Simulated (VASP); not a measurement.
# GaP in VASP: single point with PBE+D3(BJ)

Aim: the single point of GaP with PBE+D3(BJ).

Everything below comes from runs of VASP 6.6.1. Logs are shortened: lines on timing, memory, paths and dates and some standing lists are left out, and cuts for length are marked.

**1. The cell of the first run**

The cell holds a slab with vacuum, 8 atoms: a = 3.854 Å, b = 5.450 Å, c = 24.601 Å, α = 90.00°, β = 90.00°, γ = 90.00°.

**2. Single point, PBE+D3(BJ)**

The input, INCAR:

```
SYSTEM = GaP
  PREC = Accurate
  ENCUT = 400
  EDIFF = 1E-6
  ISMEAR = 0
  SIGMA = 0.05
  LREAL = .False.
  LASPH = .True.
  NELM = 120
  ALGO = Normal
  ISIF = 2
  LWAVE = .False.
  LCHARG = .False.
  LDIPOL = .True.
  IDIPOL = 3
  DIPOL = 0.5 0.5 0.483
  GGA = PE
  IVDW = 12
  NBANDS = 46
  GGA_COMPAT = .False.
  NELMDL = -8
```

The input, KPOINTS:

```
Automatic mesh
0
Gamma
  7 5 1
  0 0 0
```

The input, POSCAR:

```
GaP
1.0
    3.8540855100      0.0000000000      0.0000000000
    0.0000000000      5.4505000000      0.0000000000
    0.0000000000      0.0000000000     24.6011280734
Ga P
4 4
Direct
    0.5000000000      0.5000000000      0.3658368825
    0.0000000000      0.0000000000      0.4441683560
    0.5000000000      0.5015991971      0.5263048442
    0.0000000000     -0.0626528750      0.5855998220
    0.0000000000      0.2500000000      0.3658368825
    0.5000000000      0.7500000000      0.4441683560
    0.0000000000      0.2545407607      0.5230311487
    0.5000000000      0.7236888751      0.6092839437
```

Potentials or basis: VASP PAW PBE potentials, release 64 (Ga_d, P).

Launch:

```bash
cat potpaw_PBE.64/Ga_d/POTCAR potpaw_PBE.64/P/POTCAR > POTCAR
mpirun -np 1 vasp_std > vasp.out
```

OUTCAR:

```text
SYSTEM = GaP
   PREC = Accurate
   ENCUT = 400
   EDIFF = 1E-6
   ISMEAR = 0
   LREAL = .False.
   LASPH = .True.
   NELM = 120
   ISIF = 2
   GGA = PE
   IVDW = 12
   NELMDL = -8
 IVDW          = 12

 ion  position               nearest neighbor table
   1  0.500  0.500  0.366-   6 2.36   5 2.36   5 2.36
   2  0.000  0.000  0.444-   5 2.36   6 2.36   6 2.36   7 2.39
   3  0.500  0.502  0.526-   7 2.35   7 2.35   8 2.37   6 2.43
   4  0.000  0.937  0.586-   7 2.31   8 2.33   8 2.33
   5  0.000  0.250  0.366-   2 2.36   1 2.36   1 2.36
   6  0.500  0.750  0.444-   1 2.36   2 2.36   2 2.36   3 2.43
   7  0.000  0.255  0.523-   4 2.31   3 2.35   3 2.35   2 2.39
   8  0.500  0.724  0.609-   4 2.33   4 2.33   3 2.37

  LATTYP: Found a simple orthorhombic cell.
 ALAT       =     3.8540855100
 B/A-ratio  =     1.4142135627
 C/A-ratio  =     6.3831298007

  Lattice vectors:

 A1 = (   3.8540855100,   0.0000000000,   0.0000000000)
 A2 = (   0.0000000000,   5.4505000000,   0.0000000000)
 A3 = (   0.0000000000,   0.0000000000,  24.6011280734)

Analysis of symmetry for initial positions (statically):
=====================================================================
 Subroutine PRICEL returns:
 Original cell was already a primitive cell.

 Routine SETGRP: Setting up the symmetry group for a
 simple orthorhombic supercell.

 Subroutine GETGRP returns: Found  2 space group operations
 (whereof  2 operations were pure point group operations)
 out of a pool of  8 trial point group operations.

The static configuration has the point symmetry C_1h.

Analysis of symmetry for dynamics (positions and initial velocities):
=====================================================================
 Subroutine PRICEL returns:
 Original cell was already a primitive cell.

 Routine SETGRP: Setting up the symmetry group for a
 simple orthorhombic supercell.

 Subroutine GETGRP returns: Found  2 space group operations
 (whereof  2 operations were pure point group operations)
 out of a pool of  8 trial point group operations.

The dynamic configuration has the point symmetry C_1h.

 Subroutine INISYM returns: Found  2 space group operations
 (whereof  2 operations are pure point group operations),
 and found     1 'primitive' translations

----------------------------------------------------------------------------------------

                                     Primitive cell

  volume of cell :     516.7883

  direct lattice vectors                    reciprocal lattice vectors
     3.854085510  0.000000000  0.000000000     0.259464923  0.000000000  0.000000000
     0.000000000  5.450500000  0.000000000     0.000000000  0.183469406  0.000000000
     0.000000000  0.000000000 24.601128073     0.000000000  0.000000000  0.040648542

  length of vectors
     3.854085510  5.450500000 24.601128073     0.259464923  0.183469406  0.040648542

  position of ions in fractional coordinates (direct lattice)
     0.500000000  0.500000000  0.365836882
     0.000000000  0.000000000  0.444168356
     0.500000000  0.501599197  0.526304844
     0.000000000  0.937347125  0.585599822
     0.000000000  0.250000000  0.365836882
     0.500000000  0.750000000  0.444168356
     0.000000000  0.254540761  0.523031149
     0.500000000  0.723688875  0.609283944

  ion indices of the primitive-cell ions
   primitive index   ion index
                 1           1
                 2           2
                 3           3
                 4           4
                 5           5
                 6           6
                 7           7
                 8           8

----------------------------------------------------------------------------------------

 KPOINTS: Automatic mesh

Automatic generation of k-mesh.
 Grid dimensions read from file:
 generate k-points for:    7    5    1

 Generating k-lattice:

  Cartesian coordinates                     Fractional coordinates (reciprocal lattice)
     0.037066418  0.000000000  0.000000000     0.142857143  0.000000000  0.000000000
     0.000000000  0.036693881  0.000000000     0.000000000  0.200000000  0.000000000
     0.000000000  0.000000000  0.040648542     0.000000000  0.000000000  1.000000000

  Length of vectors
     0.037066418  0.036693881  0.040648542

  Shift w.r.t. Gamma in fractional coordinates (k-lattice)
     0.000000000  0.000000000  0.000000000

 Subroutine IBZKPT returns following result:
 ===========================================

 Found     12 irreducible k-points:

 Following reciprocal coordinates:
            Coordinates               Weight
  0.000000  0.000000  0.000000      1.000000
  0.142857  0.000000  0.000000      2.000000
  0.285714  0.000000  0.000000      2.000000
  0.428571  0.000000  0.000000      2.000000
  0.000000  0.200000  0.000000      2.000000
  0.142857  0.200000  0.000000      4.000000
  0.285714  0.200000  0.000000      4.000000
  0.428571  0.200000  0.000000      4.000000
  0.000000  0.400000  0.000000      2.000000
  0.142857  0.400000  0.000000      4.000000
  0.285714  0.400000  0.000000      4.000000
  0.428571  0.400000  0.000000      4.000000
   k-points           NKPTS =     12   k-points in BZ     NKDIM =     12   number of bands    NBANDS=     46
   number of dos      NEDOS =    301   number of ions     NIONS =      8
   total plane-waves  NPLWV = 161280
   dimension x,y,z NGX =    28 NGY =   36 NGZ =  160
   dimension x,y,z NGXF=    56 NGYF=   72 NGZF=  320
   ions per type =               4   4
   NGX,Y,Z   is equivalent  to a cutoff of  12.08, 10.98, 10.81 a.u.
   NGXF,Y,Z  is equivalent  to a cutoff of  24.16, 21.96, 21.62 a.u.
 SYSTEM =  GaP
   PREC   = accura    normal or accurate (medium, high low for compatibility)
   ISTART =      0    job   : 0-new  1-cont  2-samecut
   ICHARG =      2    charge: 1-file 2-atom 10-const
   ISPIN  =      1    spin polarized calculation?
   LNONCOLLINEAR =      F non collinear calculations
   LSORBIT =      F    spin-orbit coupling
   LASPH  =      T    aspherical Exc in radial PAW
   ENCUT  =  400.0 eV  29.40 Ry    5.42 a.u.   6.29  8.89 40.12*2*pi/ulx,y,z
   NELM   =    120;   NELMIN=  2; NELMDL= -8     # of ELM steps
   EDIFF  = 0.1E-05   stopping-criterion for ELM
   LREAL  =      F    real-space projection
   EDIFFG = 0.1E-04   stopping-criterion for IOM
   NSW    =      0    number of steps for IOM
   IBRION =     -1    ionic relax: 0-MD 1-quasi-New 2-CG
   NFREE  =      0    steps in history (QN), initial steepest desc. (CG)
   ISIF   =      2    stress and relaxation
   ISYM   =      2    0-nonsym 1-usesym 2-fastsym
   POTIM  = 0.5000    time-step for ionic-motion
   TEBEG  =    0.0;   TEEND  =   0.0 temperature during run
   PSTRESS=    0.0 pullay stress
   NELECT =      72.0000    total number of electrons
   NUPDOWN=      -1.0000    fix difference up-down
   EMIN   =  10.00;   EMAX   =-10.00  energy-range for DOS
   EFERMI =   0.00;   METHOD = LEGACY
   ISMEAR =     0;   SIGMA  =   0.05  broadening in eV -4-tet -1-fermi 0-gaus
   EFERMI_NEDOS =   21; number of points for ismear=-14 and -15
   IALGO  =     38    algorithm
   IMIX   =      4    mixing-type and parameters
     AMIX     =   0.40;   BMIX     =  1.00
     AMIX_MAG =   1.60;   BMIX_MAG =  1.00
  volume/ion in A,a.u.               =      64.60       435.93
  Fermi-wavevector in a.u.,A,eV,Ry     =   0.848688  1.603788  9.799888  0.720271
  Thomas-Fermi vector in A             =   1.964391
   LORBIT       =      0    0 simple, 1 ext, 2 COOP (PROOUT), +10 PAW based schemes
   GGA     = PE    functional components
   LHFCALC =     F    Hartree Fock is set to
   AEXX    =    0.0000 exact exchange contribution
   IVDW    =    12    specifies the selected vdW correction
   LEPSILON=     F    determine dielectric tensor
   LRPA    =     F    only Hartree local field effects (RPA)
 non-spin polarized calculation
 Gauss-broadening in eV      SIGMA  =   0.05
  energy-cutoff  :      400.00
  volume of cell :      516.79
 maximum number of plane-waves:      9434
 NGX is ok and might be reduce to    28
   NGX = 13   NGY = 17   NGZ = 81

 dipolmoment           0.000000      0.000000     -0.000002 electrons x Angstroem

 number of electron      72.0000005 magnetization

 dipolmoment           0.000000      0.000000      0.018743 electrons x Angstroem

 Free energy of the ion-electron system (eV)
  ---------------------------------------------------
  ext. energy  EPLUGINS =         0.00000000
  ---------------------------------------------------
  free energy    TOTEN  =       -33.85599243 eV

  energy without entropy =      -33.85599243  energy(sigma->0) =      -33.85599243

 E-fermi :  -1.8426     XC(G=0):  -3.7142

 val. band max:       -2.0802234010   @ k =   0.0000   0.0000   0.0000
 cond. band min:      -1.1772840873   @ k =   0.4286   0.4000   0.0000
 fundamental gap:      0.9029393137
 Fermi energy:        -1.8426421696

 k-point     1 :       0.0000    0.0000    0.0000
  band No.  band energies     occupation
      1     -16.8347      2.00000
      2     -16.7539      2.00000
      3     -16.7301      2.00000
      4     -16.7264      2.00000
      5     -16.6974      2.00000
      6     -16.6935      2.00000
[... 38 lines left out ...]
     45       2.5492      0.00000
     46       2.6206      0.00000

 k-point     2 :       0.1429    0.0000    0.0000
  band No.  band energies     occupation
      1     -16.8315      2.00000
      2     -16.7528      2.00000
      3     -16.7304      2.00000
      4     -16.7222      2.00000
      5     -16.7009      2.00000
      6     -16.6950      2.00000
[... 482 lines left out ...]
 k-point    12 :       0.4286    0.4000    0.0000
  band No.  band energies     occupation
      1     -16.8157      2.00000
      2     -16.7439      2.00000
      3     -16.7286      2.00000
      4     -16.7267      2.00000
      5     -16.7079      2.00000
      6     -16.6954      2.00000
[... 38 lines left out ...]
     45       3.3611      0.00000
     46       3.6021      0.00000

------------------------ aborting loop because EDIFF is reached ----------------------------------------

 vacuum level on the upper side and lower side of the slab       (xc-potential included)        -0.057        -0.213

 Edisp (eV)   -1.78724

 E8    (eV) :    -0.7881

  FORCE on cell =-STRESS in cart. coord.  units (eV):
  Direction    XX          YY          ZZ          XY          YZ          ZX
  --------------------------------------------------------------------------------------
  -------------------------------------------------------------------------------------
  Total      -1.81729    -1.82866    -0.19154     0.00000     1.61805     0.00000
  in kB      -5.63407    -5.66932    -0.59381     0.00000     5.01636     0.00000
  external pressure =       -3.97 kB  Pullay stress =        0.00 kB

 VOLUME and BASIS-vectors are now :
 -----------------------------------------------------------------------------
  energy-cutoff  :      400.00
  volume of cell :      516.79
      direct lattice vectors                 reciprocal lattice vectors
     3.854085510  0.000000000  0.000000000     0.259464923  0.000000000  0.000000000
     0.000000000  5.450500000  0.000000000     0.000000000  0.183469406  0.000000000
     0.000000000  0.000000000 24.601128073     0.000000000  0.000000000  0.040648542

 POSITION                                       TOTAL-FORCE (eV/Angst)
 -----------------------------------------------------------------------------------
      1.92704      2.72525      9.00000         0.000000     -1.168414      1.415566
      0.00000      0.00000     10.92704         0.000000      0.358535      0.126729
      1.92704      2.73397     12.94769         0.000000      0.003834     -0.025812
      0.00000      5.10901     14.40642         0.000000     -0.010818     -0.012031
      0.00000      1.36262      9.00000         0.000000      0.327446     -1.376766
      1.92704      4.08788     10.92704         0.000000      0.478716     -0.180671
      0.00000      1.38737     12.86716         0.000000      0.007877      0.003512
      1.92704      3.94447     14.98907         0.000000      0.002823      0.049472
 -----------------------------------------------------------------------------------
    total drift:                                0.000000      0.000537     -0.004462

  FREE ENERGIE OF THE ION-ELECTRON SYSTEM (eV)
  ---------------------------------------------------
  free  energy   TOTEN  =       -35.6432305310 eV

  energy  without entropy=      -35.6432305310  energy(sigma->0) =      -35.64323053

 vacuum level on the upper side and lower side of the slab         3.003         2.845
```

Run time: 8 min. Hardware: 1 thread of Oxide Virtual Turin-like, shared host; peak memory 0.45 GiB.

What came out:

| Item | Value |
| --- | --- |
| Free energy | -35.6432 eV |
| Largest force | 1.835 eV/Å |
| Band gap on the k mesh | 0.90 eV (least direct gap 1.08 eV) |
| Dispersion energy per atom | -0.223 eV |

Forces in eV/Å, atoms in the order of the input:
```
Ga   0.000 -1.168  1.416
Ga   0.000  0.359  0.127
Ga   0.000  0.004 -0.026
Ga   0.000 -0.011 -0.012
P    0.000  0.327 -1.377
P    0.000  0.479 -0.181
P    0.000  0.008  0.004
P    0.000  0.003  0.049
```

Levels at points of the mesh, in eV from the valence-band top:
```
           k point  band 32  band 33  band 34  band 35  band 36  band 37  band 38  band 39  band 40  band 41
(0.00, 0.00, 0.00)    -1.43    -0.91    -0.46    -0.18     0.00     1.08     1.94     2.38     2.87     3.22
```
